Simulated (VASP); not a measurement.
Write the native input for VASP 6.6.1 that does the following.

- Task: single point
- Functional: PBE
- Dispersion: D3(BJ)
- Potentials or basis: VASP PAW PBE potentials, release 64 (As)
- Cutoff: 520 eV
- k mesh: 8 × 8 × 8
- Occupations: fermi-dirac, width 0.02 eV
- Spin: no spin polarisation
- Dipole correction: no
- Further INCAR settings: ALGO = Normal; EDIFF = 1e-07; NBANDS = 12

The structure of As lies in POSCAR:

```
As
1.0
    1.8944516603      1.0937621760      3.3654717488
   -1.8944516603      1.0937621760      3.3654717488
    0.0000000000     -2.1875243521      3.3654717488
As
2
Direct
    0.7700882050      0.7700882050      0.7700882050
    0.2299117950      0.2299117950      0.2299117950
```

These files were run (other wordings do the same):

INCAR

```
SYSTEM = As
  ALGO = Normal
  EDIFF = 1E-7
  ENCUT = 520
  GGA = PE
  ISIF = 2
  ISMEAR = -1
  IVDW = 12
  LASPH = .True.
  LCHARG = .False.
  LREAL = .False.
  LWAVE = .False.
  NBANDS = 12
  NELM = 80
  PREC = Accurate
  SIGMA = 0.02
```

KPOINTS

```
k-points
0
Gamma
  8 8 8
  0 0 0
```

Potentials or basis: VASP PAW PBE potentials, release 64 (As).

Launch:

```sh
$ cat potpaw_PBE.64/As/POTCAR > POTCAR
$ mpirun -np 1 vasp_std > vasp.out
```

It gave:

| Quantity | Value |
| --- | --- |
| Pressure | 0.3 GPa |
| Largest force | 0.049 eV/Å |
| Band gap on the k mesh | zero (bands 5 and 6 overlap by 0.42 eV) |
| Dispersion energy per atom | -0.433 eV |

It took 40 s on 1 thread of Intel(R) Xeon(R) Platinum 8488C (Sapphire Rapids), on a shared host, peak memory 0.18 GiB.
